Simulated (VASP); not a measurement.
# GeW (Fm-3m) in VASP: elastic constants with LDA

Aim: the elastic constants of GeW with LDA.

Program: VASP 6.6.1. These are calculated values, not measurements. Logs are shortened: lines on timing, memory, paths and dates and some standing lists are left out, and cuts for length are marked.

### 1 The cell of the first run

The structure is cubic, space group Fm-3m (No. 225). Conventional cell: a = 5.155 Å, b = 5.155 Å, c = 5.155 Å, α = 90.00°, β = 90.00°, γ = 90.00°. Within 3.4 Å of Ge (site symmetry m-3m) lie 6 W at 2.58 Å. W (site symmetry m-3m) has 6 Ge at 2.58 Å within 3.4 Å.

### 2 Elastic constants, LDA

Contents of INCAR:

```
  PREC = Accurate
  ENCUT = 600
  EDIFF = 1E-8
  ISMEAR = -1
  SIGMA = 0.05
  LREAL = False
  LASPH = True
  NELM = 60
  ALGO = Normal
  ISIF = 3
  LWAVE = False
  LCHARG = False
  GGA = CA
  IBRION = 6
  NFREE = 2
  POTIM = 0.015
  NSW = 1
```

Contents of KPOINTS:

```
Automatic mesh
0
Gamma
  7 7 7
```

Contents of POSCAR:

```
GeW
1.0
    0.0000000000      2.5776100000      2.5776100000
    2.5776100000      0.0000000000      2.5776100000
    2.5776100000      2.5776100000      0.0000000000
Ge W
1 1
Direct
    0.5000000000      0.5000000000      0.5000000000
    0.0000000000      0.0000000000      0.0000000000
```

Potentials or basis: VASP PAW LDA potentials, release 64 (Ge_d, W_sv).

Command:

```bash
$ cat potpaw_LDA.64/Ge_d/POTCAR potpaw_LDA.64/W_sv/POTCAR > POTCAR
$ mpirun -np 1 vasp_std > vasp.out
```

OUTCAR:

```text
PREC = Accurate
   ENCUT = 600
   EDIFF = 1E-8
   ISMEAR = -1
   LREAL = False
   LASPH = True
   NELM = 60
   ISIF = 3
   GGA = CA
   IBRION = 6
   NFREE = 2
   POTIM = 0.015
   NSW = 1

 ion  position               nearest neighbor table
   1  0.500  0.500  0.500-   2 2.58   2 2.58   2 2.58   2 2.58   2 2.58   2 2.58
   2  0.000  0.000  0.000-   1 2.58   1 2.58   1 2.58   1 2.58   1 2.58   1 2.58

  LATTYP: Found a face centered cubic cell.
 ALAT       =     5.1552200000

  Lattice vectors:

 A1 = (   0.0000000000,   2.5776100000,   2.5776100000)
 A2 = (   2.5776100000,   0.0000000000,   2.5776100000)
 A3 = (   2.5776100000,   2.5776100000,   0.0000000000)

Analysis of symmetry for initial positions (statically):
=====================================================================
 Subroutine PRICEL returns:
 Original cell was already a primitive cell.

 Routine SETGRP: Setting up the symmetry group for a
 face centered cubic supercell.

 Subroutine GETGRP returns: Found 48 space group operations
 (whereof 48 operations were pure point group operations)
 out of a pool of 48 trial point group operations.

The static configuration has the point symmetry O_h .

Analysis of symmetry for dynamics (positions and initial velocities):
=====================================================================
 Subroutine PRICEL returns:
 Original cell was already a primitive cell.

 Routine SETGRP: Setting up the symmetry group for a
 face centered cubic supercell.

 Subroutine GETGRP returns: Found 48 space group operations
 (whereof 48 operations were pure point group operations)
 out of a pool of 48 trial point group operations.

The dynamic configuration has the point symmetry O_h .

 Subroutine INISYM returns: Found 48 space group operations
 (whereof 48 operations are pure point group operations),
 and found     1 'primitive' translations

----------------------------------------------------------------------------------------

                                     Primitive cell

  volume of cell :      34.2517

  direct lattice vectors                    reciprocal lattice vectors
     0.000000000  2.577610000  2.577610000    -0.193978143  0.193978143  0.193978143
     2.577610000  0.000000000  2.577610000     0.193978143 -0.193978143  0.193978143
     2.577610000  2.577610000  0.000000000     0.193978143  0.193978143 -0.193978143

  length of vectors
     3.645291021  3.645291021  3.645291021     0.335979998  0.335979998  0.335979998

  position of ions in fractional coordinates (direct lattice)
     0.500000000  0.500000000  0.500000000
     0.000000000  0.000000000  0.000000000

  ion indices of the primitive-cell ions
   primitive index   ion index
                 1           1
                 2           2

----------------------------------------------------------------------------------------

 KPOINTS: Automatic mesh

Automatic generation of k-mesh.
 Grid dimensions read from file:
 generate k-points for:    7    7    7

 Generating k-lattice:

  Cartesian coordinates                     Fractional coordinates (reciprocal lattice)
    -0.027711163  0.027711163  0.027711163     0.142857143  0.000000000  0.000000000
     0.027711163 -0.027711163  0.027711163     0.000000000  0.142857143  0.000000000
     0.027711163  0.027711163 -0.027711163     0.000000000  0.000000000  0.142857143

  Length of vectors
     0.047997143  0.047997143  0.047997143

  Shift w.r.t. Gamma in fractional coordinates (k-lattice)
     0.000000000  0.000000000  0.000000000

 Subroutine IBZKPT returns following result:
 ===========================================

 Found     20 irreducible k-points:

 Following reciprocal coordinates:
            Coordinates               Weight
  0.000000  0.000000  0.000000      1.000000
  0.142857  0.000000  0.000000      8.000000
  0.285714  0.000000  0.000000      8.000000
  0.428571  0.000000  0.000000      8.000000
  0.142857  0.142857  0.000000      6.000000
  0.285714  0.142857  0.000000     24.000000
[... 12 lines left out ...]
 -0.428571  0.428571  0.142857     24.000000
 -0.285714  0.428571  0.142857     24.000000
[... 25 lines left out ...]
   ISYM   =      2    0-nonsym 1-usesym 2-fastsym
   POTIM  = 0.0150    time-step for ionic-motion
   TEBEG  =    0.0;   TEEND  =   0.0 temperature during run
   PSTRESS=    0.0 pullay stress
   NELECT =      28.0000    total number of electrons
   NUPDOWN=      -1.0000    fix difference up-down
   EMIN   =  10.00;   EMAX   =-10.00  energy-range for DOS
   EFERMI =   0.00;   METHOD = LEGACY
   ISMEAR =    -1;   SIGMA  =   0.05  broadening in eV -4-tet -1-fermi 0-gaus
   EFERMI_NEDOS =   21; number of points for ismear=-14 and -15
   IALGO  =     38    algorithm
   IMIX   =      4    mixing-type and parameters
     AMIX     =   0.40;   BMIX     =  1.00
     AMIX_MAG =   1.60;   BMIX_MAG =  1.00
  volume/ion in A,a.u.               =      17.13       115.57
  Fermi-wavevector in a.u.,A,eV,Ry     =   1.530736  2.892672 31.880529  2.343153
  Thomas-Fermi vector in A             =   2.638178
   LORBIT       =      0    0 simple, 1 ext, 2 COOP (PROOUT), +10 PAW based schemes
   GGA     = CA    functional components
   LHFCALC =     F    Hartree Fock is set to
   AEXX    =    0.0000 exact exchange contribution
   IVDW    =     0    specifies the selected vdW correction
   LEPSILON=     F    determine dielectric tensor
   LRPA    =     F    only Hartree local field effects (RPA)
 finite differences with symmetry
 non-spin polarized calculation
  energy-cutoff  :      600.00
  volume of cell :       34.25
 maximum number of plane-waves:      1155
 NGX is ok and might be reduce to    30
   NGX = 15   NGY = 15   NGZ = 15

--------------------------------------- Ionic step        1  -------------------------------------------

 number of electron      28.0000000 magnetization

 Free energy of the ion-electron system (eV)
  ---------------------------------------------------
  ext. energy  EPLUGINS =         0.00000000
  ---------------------------------------------------
  free energy    TOTEN  =       -17.67185619 eV

  energy without entropy =      -17.65079440  energy(sigma->0) =      -17.66132530

------------------------ aborting loop because EDIFF is reached ----------------------------------------

  FORCE on cell =-STRESS in cart. coord.  units (eV):
  Direction    XX          YY          ZZ          XY          YZ          ZX
  --------------------------------------------------------------------------------------
  -------------------------------------------------------------------------------------
  Total       -1.9098808     -1.9098808     -1.9098808     -0.0000000     -0.0000000      0.0000000
  in kB      -89.3377924    -89.3377924    -89.3377924     -0.0000000     -0.0000000      0.0000000
  external PRESSURE =     -89.3377924 kB  Pullay stress =       0.0000000 kB
[... 89 lines left out ...]
  FREE ENERGIE OF THE ION-ELECTRON SYSTEM (eV)
  ---------------------------------------------------
  free  energy   TOTEN  =       -17.6928987633 eV

  energy  without entropy=      -17.6739578096  energy(sigma->0) =      -17.68342829

[... ionic steps 4 to 14 ...]

--------------------------------------- Ionic step       15  -------------------------------------------

 number of electron      27.9999999 magnetization

------------------------ aborting loop because EDIFF is reached ----------------------------------------
[... 67 lines left out ...]
--------------------------------------- Ionic step       17  -------------------------------------------

 number of electron      28.0000001 magnetization

 Free energy of the ion-electron system (eV)
  ---------------------------------------------------
  ext. energy  EPLUGINS =         0.00000000
  ---------------------------------------------------
  free energy    TOTEN  =       -17.67091543 eV

  energy without entropy =      -17.64986910  energy(sigma->0) =      -17.66039227

 E-fermi :   8.8627     XC(G=0): -12.6592

 val. band max:        8.8490819046   @ k =   0.4286   0.1429  -0.2857
 cond. band min:       8.8916305568   @ k =   0.0000   0.4286   0.4286
 fundamental gap:      0.0425486522
 Fermi energy:         8.8626784566

 k-point     1 :       0.0000    0.0000    0.0000
  band No.  band energies     occupation
      1     -65.2014      2.00000
      2     -29.6337      2.00000
      3     -29.6336      2.00000
      4     -29.6336      2.00000
      5     -15.6970      2.00000
      6     -15.6970      2.00000
[... 481 lines left out ...]
      5     -15.6680      2.00000
      6     -15.6599      2.00000
[... 10 lines left out ...]
     17      13.8361      0.00000
     18      14.9388      0.00000

 [... further k-points ...]
[... 5 lines left out ...]
  --------------------------------------------------------------------------------------
  -------------------------------------------------------------------------------------
  Total       -1.8950838     -1.9070720     -1.9070720      0.0000000      0.0000000     -0.0000000
  in kB      -88.6456382    -89.2064094    -89.2064094      0.0000000      0.0000000     -0.0000000
  external PRESSURE =     -89.0194857 kB  Pullay stress =       0.0000000 kB
[... 17 lines left out ...]
  FREE ENERGIE OF THE ION-ELECTRON SYSTEM (eV)
  ---------------------------------------------------
  free  energy   TOTEN  =       -17.6709154303 eV

  energy  without entropy=      -17.6498691023  energy(sigma->0) =      -17.66039227

 INTERNAL STRAIN TENSORS FROM STRAINED CELLS
 ============================================

 INTERNAL STRAIN TENSOR FOR ION    1 for displacements in x,y,z  (eV/Angst):
          X           Y           Z          XY          YZ          ZX
  --------------------------------------------------------------------------------
  x    -0.00000    -0.00000    -0.00000     0.00000     0.00000     0.00000
  y     0.00000     0.00000    -0.00000     0.00000    -0.00000     0.00000
  z    -0.00000    -0.00000     0.00000    -0.00000     0.00000    -0.00000

 INTERNAL STRAIN TENSORS FROM DISPLACED ATOMS
 ============================================

 INTERNAL STRAIN TENSOR FOR ION    1 for displacements in x,y,z  (eV/Angst):
          X           Y           Z          XY          YZ          ZX
  --------------------------------------------------------------------------------
  x     0.00000     0.00000     0.00000     0.00000     0.00000     0.00000
  y     0.00000     0.00000     0.00000     0.00000     0.00000     0.00000
  z     0.00000     0.00000     0.00000     0.00000     0.00000     0.00000

 INTERNAL STRAIN TENSOR FOR ION    2 for displacements in x,y,z  (eV/Angst):
          X           Y           Z          XY          YZ          ZX
  --------------------------------------------------------------------------------
  x     0.00000     0.00000     0.00000     0.00000     0.00000     0.00000
  y     0.00000     0.00000     0.00000     0.00000     0.00000     0.00000
  z     0.00000     0.00000     0.00000     0.00000     0.00000     0.00000

 Eigenvectors and eigenvalues of the dynamical matrix
 ----------------------------------------------------

   1 f  =    6.265305 THz    39.366073 2PiTHz  208.988081 cm-1    25.911208 meV
             X         Y         Z           dx          dy          dz
      2.577610  2.577610  2.577610     0.000000    0.846649    0.000000
      0.000000  0.000000  0.000000     0.000000   -0.532151    0.000000
[... 21 lines left out ...]
   6 f/i=    0.000423 THz     0.002657 2PiTHz    0.014106 cm-1     0.001749 meV
             X         Y         Z           dx          dy          dz
      2.577610  2.577610  2.577610     0.000000    0.000000   -0.532151
      0.000000  0.000000  0.000000     0.000000    0.000000   -0.846649

--------------------------------------------------------------------------------------------------------

 ELASTIC MODULI CONTR FROM IONIC RELAXATION (kBar)
 Direction    XX          YY          ZZ          XY          YZ          ZX
 --------------------------------------------------------------------------------
 XX           0.0000      0.0000      0.0000      0.0000      0.0000      0.0000
 YY           0.0000      0.0000      0.0000      0.0000      0.0000      0.0000
 ZZ           0.0000      0.0000      0.0000      0.0000      0.0000      0.0000
 XY           0.0000      0.0000      0.0000      0.0000      0.0000      0.0000
 YZ           0.0000      0.0000      0.0000      0.0000      0.0000      0.0000
 ZX           0.0000      0.0000      0.0000      0.0000      0.0000      0.0000
 --------------------------------------------------------------------------------

 TOTAL ELASTIC MODULI (kBar)
 Direction    XX          YY          ZZ          XY          YZ          ZX
 --------------------------------------------------------------------------------
 XX        3075.4530    936.6093    936.6093      0.0000      0.0000      0.0000
 YY         936.6093   3075.4530    936.6093      0.0000      0.0000      0.0000
 ZZ         936.6093    936.6093   3075.4530      0.0000     -0.0000      0.0000
 XY           0.0000      0.0000      0.0000     79.4914      0.0000     -0.0000
 YZ           0.0000      0.0000     -0.0000      0.0000     79.4914      0.0000
 ZX           0.0000      0.0000      0.0000     -0.0000      0.0000     79.4914
 --------------------------------------------------------------------------------
```

Wall time 9.5 min (1 thread of Intel Xeon Platinum 8259CL at 2.50GHz (Skylake/Cascade Lake), shared host); peak memory 0.27 GiB.

Results:

```
Elastic constants C11, C12, C44 : 299, 85, 8 GPa
Voigt bulk modulus              : 156 GPa
Highest phonon frequency at Γ   : 209 cm⁻¹
```

Phonon frequencies in cm⁻¹ (negative: imaginary):
```csv
q point,frequencies
"(0.000, 0.000, 0.000)",0 0 0 209 209 209
```

Elastic tensor in Voigt notation (GPa, in the Cartesian axes of the cell as first typed):
```
299  85  85   0   0   0
 85 299  85   0   0   0
 85  85 299   0   0   0
  0   0   0   8   0   0
  0   0   0   0   8   0
  0   0   0   0   0   8
```

Clamped-ion elastic tensor (GPa):
```
299  85  85   0   0   0
 85 299  85   0   0   0
 85  85 299   0   0   0
  0   0   0   8   0   0
  0   0   0   0   8   0
  0   0   0   0   0   8
```

On the elastic constants: the cell is under a tension of 8.9 GPa (a pressure of −8.9 GPa), the mean of the first three numbers on OUTCAR's first "in kB" line. By the convention of its IBRION = 6 tables, VASP leaves the pressure out of the nine constants of the upper-left block (C11, C12, …, C33). The slopes of stress against strain, which give the moduli and decide stability, include it. So 8.9 GPa was taken from those nine, and the others, such as C44, are unchanged. That makes C11 299 GPa in place of 308, and the Voigt bulk modulus 156 GPa in place of 165. The table in the OUTCAR excerpt is as VASP printed it.

Caveat: the cell is under stress, which shifts elastic constants; spin-orbit coupling is left out, which moves the levels of the heavy elements.
